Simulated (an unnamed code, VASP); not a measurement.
# Two plane-wave programs on MnS

INCAR

```
PREC     = Accurate       # precision mode
ENCUT    = 600            # plane-wave cutoff, eV
EDIFF    = 1E-7           # SCF threshold, eV
ISMEAR   = -1             # smearing method
SIGMA    = 0.05           # smearing width, eV
LREAL    = F              # projectors in reciprocal space
LASPH    = T              # aspherical terms in the spheres
NELM     = 150            # most SCF steps
ALGO     = Normal         # electronic algorithm
ISIF     = 3              # what is computed and relaxed
LWAVE    = F              # write WAVECAR
LCHARG   = F              # write CHGCAR
ISPIN    = 2              # spin polarisation
MAGMOM   = 4 0            # initial moments
LORBIT   = 11             # projections on sites
LMAXMIX  = 4              # l up to which the mixer works
GGA      = PS             # functional
IVDW     = 12             # dispersion correction
IBRION   = 2              # ionic algorithm
NSW      = 60             # ionic steps
EDIFFG   = -0.01          # ionic threshold
```

The input KPOINTS:

```
Automatic mesh
0
Gamma
  9 9 9
```

Contents of POSCAR:

```
MnS
1.0
    0.0000000000      2.6045000000      2.6045000000
    2.6045000000      0.0000000000      2.6045000000
    2.6045000000      2.6045000000      0.0000000000
Mn S
1 1
Direct
    0.0000000000      0.0000000000      0.0000000000
    0.5000000000      0.5000000000      0.5000000000
```

input.yaml

```yaml
crystal:
  lattice:
    - [0.0, 2.6045, 2.6045]
    - [2.6045, 0.0, 2.6045]
    - [2.6045, 2.6045, 0.0]
  atoms:
    - { symbol: Mn, position: [0.0, 0.0, 0.0], spin: 4.0 }
    - { symbol: S, position: [0.5, 0.5, 0.5] }
hamiltonian:
  xc: pbesol
  pseudopotentials: { kind: paw }
  dispersion: d3bj
magnetization:
  spin_polarized: true
kpoints:
  mp_grid: { grid: [9, 9, 9] }
scf:
  occupations: { method: fermi_dirac, width: 0.05 }
output:
  forces: true
  stress: true
  eigenvalues: true
  write_density: true
  write_potential: true
  elf: true
  volumetric_format: npy
relax:
  f_tol: 0.01
  max_steps: 40
  cell: { stress_tol: 0.05 }
```

Alike in both runs: task relaxation of cell and atoms; functional PBEsol; dispersion D3(BJ); k mesh 9 × 9 × 9; occupations fermi-dirac, width 0.05 eV; collinear spin.

|  | VASP | unnamed code |
| --- | --- | --- |
| version | VASP 6.6.1 | unnamed code |
| potentials or method | VASP PAW PBE potentials, release 64 (Mn_pv, S) | unnamed-code PAW |
| plane-wave cutoff (eV) | 600 | 420 |
| valence electrons in the cell | 19 | 21 |

|  | VASP | unnamed code | unnamed code less VASP |
| --- | --- | --- | --- |
| gap on the k mesh at the Fermi level, each at its own relaxed structure (eV) | none | none | - |
| net moment per atom (μB) | 1.97 | 2.14 | +0.175 |
| size of the moment on the site where the two differ most (μB) | 3.65 | 3.83 | +0.186 |
| relaxed volume (Å³/atom) | 14.41 | 15.76 | +1.354 |
| relaxed length of the cell vector where the two differ most in proportion (Å) | 3.441 | 3.546 | +0.1046 |

The net moments are unlike, so the other rows may belong to different states. VASP's potentials were made for PBE, not for PBEsol. Site moments also hang on the region over which each program counts them. A gap of «none» marks a metal or a gap that the smearing closes. VASP's potentials hold 19 valence electrons a cell and the unnamed code's 21, so a difference there can come from the potentials and not from the codes.

Noted on VASP's run: the volume moved by over 15 %. Noted on the unnamed code's run: the plane-wave basis is chosen anew once the cell has moved, so the energies of steps on either side of that aren't comparable.

Cost of the runs:

- unnamed code: 30 s of wall time on 2 threads of an Arm Neoverse V2, started by `dft run input.yaml --threads 2 --pin off --max-ram 5632MiB --backend cpu --events-out ev --progress --plain --runs-dir out`.

Each run was timed once on a host shared with other jobs, which can slow it. The unnamed code's time covers its whole relaxation, of 20 steps. The unnamed code was a development build. These times show the scale of the cost.
